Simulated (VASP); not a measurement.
# Hg2SbI (P6/mmm) in VASP: notebook, part 2 of 2

VASP 6.6.1.

### 3 Relaxation of cell and atoms, PBE

This run uses another cell than the first one, of 32.39 Å³/atom.

Contents of INCAR:

```
PREC = Accurate ; ENCUT = 500
EDIFF = 1E-7 ; ISMEAR = 0
SIGMA = 0.15 ; LREAL = False
LASPH = True ; NELM = 120
ALGO = Normal ; ISIF = 3
LWAVE = False ; LCHARG = False
GGA = PE ; IBRION = 2
NSW = 36 ; EDIFFG = -0.08
GGA_COMPAT = False ; NELMIN = 4
```

Contents of KPOINTS:

```
regular mesh
0
Gamma
  3 3 3
```

Contents of POSCAR:

```
Hg2SbI
1.0
    5.8044860000      0.0000000000      0.0000000000
   -2.9022430000      5.0268323300      0.0000000000
    0.0000000000      0.0000000000      4.4400162000
Hg Sb I
2 1 1
Direct
    0.3333333300      0.6666666700      0.0000000000
    0.6666666700      0.3333333300      0.0000000000
    0.0000000000      0.0000000000      0.0000000000
    0.0000000000      0.0000000000      0.5000000000
```

Potentials or basis: VASP PAW PBE potentials, release 64 (Hg, Sb, I).

Run with:

```sh
cat potpaw_PBE.64/Hg/POTCAR potpaw_PBE.64/Sb/POTCAR potpaw_PBE.64/I/POTCAR > POTCAR
mpirun -np 1 vasp_std > vasp.out
```

OUTCAR:

```text
PREC = Accurate
   ENCUT = 500
   EDIFF = 1E-7
   ISMEAR = 0
   LREAL = False
   LASPH = True
   NELM = 120
   ISIF = 3
   GGA = PE
   IBRION = 2
   NSW = 36
   EDIFFG = -0.08
   NELMIN = 4

 ion  position               nearest neighbor table
   1  0.333  0.667  0.000-   2 3.35   3 3.35   2 3.35   3 3.35   3 3.35   2 3.35
   2  0.667  0.333  0.000-   1 3.35   3 3.35   1 3.35   3 3.35   3 3.35   1 3.35
   3  0.000  0.000  0.000-   4 2.22   4 2.22   1 3.35   2 3.35   1 3.35   2 3.35   2 3.35   1 3.35

   4  0.000  0.000  0.500-   3 2.22   3 2.22

  LATTYP: Found a hexagonal cell.
 ALAT       =     5.8044860000
 C/A-ratio  =     0.7649284019

  Lattice vectors:

 A1 = (   5.8044860000,   0.0000000000,   0.0000000000)
 A2 = (  -2.9022430000,   5.0268323300,   0.0000000000)
 A3 = (   0.0000000000,   0.0000000000,   4.4400162000)

Analysis of symmetry for initial positions (statically):
=====================================================================
 Subroutine PRICEL returns:
 Original cell was already a primitive cell.

 Routine SETGRP: Setting up the symmetry group for a
 hexagonal supercell.

 Subroutine GETGRP returns: Found 24 space group operations
 (whereof 24 operations were pure point group operations)
 out of a pool of 24 trial point group operations.

The static configuration has the point symmetry D_6h.

Analysis of symmetry for dynamics (positions and initial velocities):
=====================================================================
 Subroutine PRICEL returns:
 Original cell was already a primitive cell.

 Routine SETGRP: Setting up the symmetry group for a
 hexagonal supercell.

 Subroutine GETGRP returns: Found 24 space group operations
 (whereof 24 operations were pure point group operations)
 out of a pool of 24 trial point group operations.

The dynamic configuration has the point symmetry D_6h.

 Subroutine INISYM returns: Found 24 space group operations
 (whereof 24 operations are pure point group operations),
 and found     1 'primitive' translations

----------------------------------------------------------------------------------------

                                     Primitive cell

  volume of cell :     129.5516

  direct lattice vectors                    reciprocal lattice vectors
     5.804486000  0.000000000  0.000000000     0.172280543  0.099466218  0.000000000
    -2.902243000  5.026832330  0.000000000     0.000000000  0.198932436  0.000000000
     0.000000000  0.000000000  4.440016200     0.000000000  0.000000000  0.225224403

  length of vectors
     5.804486000  5.804485998  4.440016200     0.198932436  0.198932436  0.225224403

  position of ions in fractional coordinates (direct lattice)
     0.333333330  0.666666670  0.000000000
     0.666666670  0.333333330  0.000000000
     0.000000000  0.000000000  0.000000000
     0.000000000  0.000000000  0.500000000

  ion indices of the primitive-cell ions
   primitive index   ion index
                 1           1
                 2           2
                 3           3
                 4           4

----------------------------------------------------------------------------------------

 KPOINTS: regular mesh

Automatic generation of k-mesh.
 Grid dimensions read from file:
 generate k-points for:    3    3    3
[... 37 lines left out ...]
   ISTART =      0    job   : 0-new  1-cont  2-samecut
   ICHARG =      2    charge: 1-file 2-atom 10-const
   ISPIN  =      1    spin polarized calculation?
   LNONCOLLINEAR =      F non collinear calculations
   LSORBIT =      F    spin-orbit coupling
   LASPH  =      T    aspherical Exc in radial PAW
   ENCUT  =  500.0 eV  36.75 Ry    6.06 a.u.  10.58 10.58  8.10*2*pi/ulx,y,z
   NELM   =    120;   NELMIN=  4; NELMDL= -5     # of ELM steps
   EDIFF  = 0.1E-06   stopping-criterion for ELM
   LREAL  =      F    real-space projection
   EDIFFG = -.8E-01   stopping-criterion for IOM
   NSW    =     36    number of steps for IOM
   IBRION =      2    ionic relax: 0-MD 1-quasi-New 2-CG
   NFREE  =      1    steps in history (QN), initial steepest desc. (CG)
   ISIF   =      3    stress and relaxation
   ISYM   =      2    0-nonsym 1-usesym 2-fastsym
   POTIM  = 0.5000    time-step for ionic-motion
   TEBEG  =    0.0;   TEEND  =   0.0 temperature during run
   PSTRESS=    0.0 pullay stress
   NELECT =      36.0000    total number of electrons
   NUPDOWN=      -1.0000    fix difference up-down
   EMIN   =  10.00;   EMAX   =-10.00  energy-range for DOS
   EFERMI =   0.00;   METHOD = LEGACY
   ISMEAR =     0;   SIGMA  =   0.15  broadening in eV -4-tet -1-fermi 0-gaus
   EFERMI_NEDOS =   21; number of points for ismear=-14 and -15
   IALGO  =     38    algorithm
   IMIX   =      4    mixing-type and parameters
     AMIX     =   0.40;   BMIX     =  1.00
     AMIX_MAG =   1.60;   BMIX_MAG =  1.00
  volume/ion in A,a.u.               =      32.39       218.56
  Fermi-wavevector in a.u.,A,eV,Ry     =   1.068304  2.018801 15.527961  1.141273
  Thomas-Fermi vector in A             =   2.203948
   LORBIT       =      0    0 simple, 1 ext, 2 COOP (PROOUT), +10 PAW based schemes
   GGA     = PE    functional components
   LHFCALC =     F    Hartree Fock is set to
   AEXX    =    0.0000 exact exchange contribution
   IVDW    =     0    specifies the selected vdW correction
   LEPSILON=     F    determine dielectric tensor
   LRPA    =     F    only Hartree local field effects (RPA)
 conjugate gradient relaxation of ions
 non-spin polarized calculation
 Gauss-broadening in eV      SIGMA  =   0.15
  energy-cutoff  :      500.00
  volume of cell :      129.55
 maximum number of plane-waves:      3303
 NGX is ok and might be reduce to    42

--------------------------------------- Ionic step        1  -------------------------------------------

 number of electron      36.0000003 magnetization

 Free energy of the ion-electron system (eV)
  ---------------------------------------------------
  ext. energy  EPLUGINS =         0.00000000
  ---------------------------------------------------
  free energy    TOTEN  =         2.00195732 eV

  energy without entropy =        2.06349512  energy(sigma->0) =        2.03272622

------------------------ aborting loop because EDIFF is reached ----------------------------------------

  FORCE on cell =-STRESS in cart. coord.  units (eV):
  Direction    XX          YY          ZZ          XY          YZ          ZX
  --------------------------------------------------------------------------------------
  -------------------------------------------------------------------------------------
  Total        1.7690964      1.7690964     70.9258895      0.0000000     -0.0000000      0.0000000
  in kB       21.8785914     21.8785913    877.1475425      0.0000000     -0.0000000      0.0000000
  external PRESSURE =     306.9682417 kB  Pullay stress =       0.0000000 kB
[... 25 lines left out ...]
--------------------------------------- Ionic step        2  -------------------------------------------

 number of electron      35.9999999 magnetization

 E-fermi :  -1.4481     XC(G=0):  -6.1910

 val. band max:       -1.5063947512   @ k =   0.0000   0.0000   0.0000
 cond. band min:      -1.3559633179   @ k =   0.3333   0.0000   0.3333
 fundamental gap:      0.1504314333
 Fermi energy:        -1.4480748690

 k-point     1 :       0.0000    0.0000    0.0000
  band No.  band energies     occupation
      1     -12.0821      2.00000
      2     -10.3149      2.00000
      3      -7.4239      2.00000
      4      -7.4239      2.00000
      5      -7.4232      2.00000
      6      -7.4232      2.00000
[... 208 lines left out ...]
  FREE ENERGIE OF THE ION-ELECTRON SYSTEM (eV)
  ---------------------------------------------------
  free  energy   TOTEN  =        -5.8686506020 eV

  energy  without entropy=       -5.8436071134  energy(sigma->0) =       -5.85612886

[... ionic steps 4 to 12 ...]

--------------------------------------- Ionic step       13  -------------------------------------------

 number of electron      35.9999980 magnetization

------------------------ aborting loop because EDIFF is reached ----------------------------------------
[... 71 lines left out ...]
--------------------------------------- Ionic step       15  -------------------------------------------

 number of electron      35.9999976 magnetization

 Free energy of the ion-electron system (eV)
  ---------------------------------------------------
  ext. energy  EPLUGINS =         0.00000000
  ---------------------------------------------------
  free energy    TOTEN  =        -6.18967206 eV

  energy without entropy =       -6.17498421  energy(sigma->0) =       -6.18232813

 E-fermi :   2.5407     XC(G=0):  -8.0048

 val. band max:        2.2317291200   @ k =   0.0000   0.0000   0.3333
 cond. band min:       2.6875858345   @ k =   0.3333   0.0000   0.3333
 fundamental gap:      0.4558567145
 Fermi energy:         2.5406807789

 k-point     1 :       0.0000    0.0000    0.0000
  band No.  band energies     occupation
      1     -10.8201      2.00000
      2      -7.7777      2.00000
      3      -4.9387      2.00000
      4      -4.9387      2.00000
      5      -4.7996      2.00000
      6      -4.7996      2.00000
[... 170 lines left out ...]
  FREE ENERGIE OF THE ION-ELECTRON SYSTEM (eV)
  ---------------------------------------------------
  free  energy   TOTEN  =        -6.1896720611 eV

  energy  without entropy=       -6.1749842082  energy(sigma->0) =       -6.18232813

 reached required accuracy - stopping structural energy minimisation
```

Run time: 8.2 min. Hardware: 1 thread of Intel Xeon 8481C, shared host; peak memory 0.24 GiB.

Results:

```
Free energy                           : -6.1897 eV
Relaxed volume                        : 39.61 Å³/atom
Relaxed cell                          : a = 5.449 Å, b = 5.449 Å, c = 6.163 Å, α = 90.00°, β = 90.00°, γ = 120.00°
Space group after relaxing (to 0.1 Å) : P6/mmm (No. 191)
Energy gained by relaxing             : 2047.9 meV/atom
Ionic steps                           : 15
Pressure after relaxing               : 0.0 GPa
Band gap on the k mesh                : zero (bands 18 and 19 overlap by 1.78 eV)
```

Step by step:
```
step  energy change (eV)  largest force (eV/Å)  pressure (GPa)  volume (Å³)
   1              0.0000                0.0000           30.70       129.55
   2             -5.2348                0.0000           -6.99       250.74
   3             -7.8706                0.0000           -2.38       185.61
   4             -7.8793                0.0000           -2.28       184.43
   5             -7.9032                0.0000           -1.28       176.29
   6             -7.9045                0.0000           -1.61       178.63
   7             -7.9051                0.0000           -1.48       177.63
   8             -8.0439                0.0000           -1.05       168.65
   9             -8.0118                0.0000            3.65       142.92
  10             -8.1584                0.0000           -0.07       159.12
  11             -8.1718                0.0000            0.97       152.93
  12             -8.1748                0.0000            0.60       154.87
  13             -8.1877                0.0000            0.32       156.56
  14             -8.1890                0.0000            0.38       156.16
  15             -8.1916                0.0000           -0.02       158.46
```

Final structure:
```
CELL_PARAMETERS angstrom
5.44861 0.00000 0.00000
-2.72430 4.71863 0.00000
0.00000 0.00000 6.16332
ATOMIC_POSITIONS crystal
Hg 0.33333 0.66667 0.00000
Hg 0.66667 0.33333 0.00000
Sb 0.00000 0.00000 0.00000
I 0.00000 0.00000 0.50000
```

Levels at points of the mesh, in eV from the Fermi level:
```csv
k point,band 15,band 16,band 17,band 18,band 19,band 20,band 21,band 22
"(0.00, 0.00, 0.00)",-2.85,-2.85,-0.76,-0.61,-0.61,1.11,1.11,1.55
```

Caveat: the k points lie up to 0.44 Å⁻¹ apart in the final cell, too coarse for converged energies and pressures of a metal; the volume moved by over 15 % at a fixed basis, so the end points are rough; spin-orbit coupling is left out, which moves the levels of the heavy elements.

The gap in the log of VASP goes by the Fermi energy; the results here count the filled bands.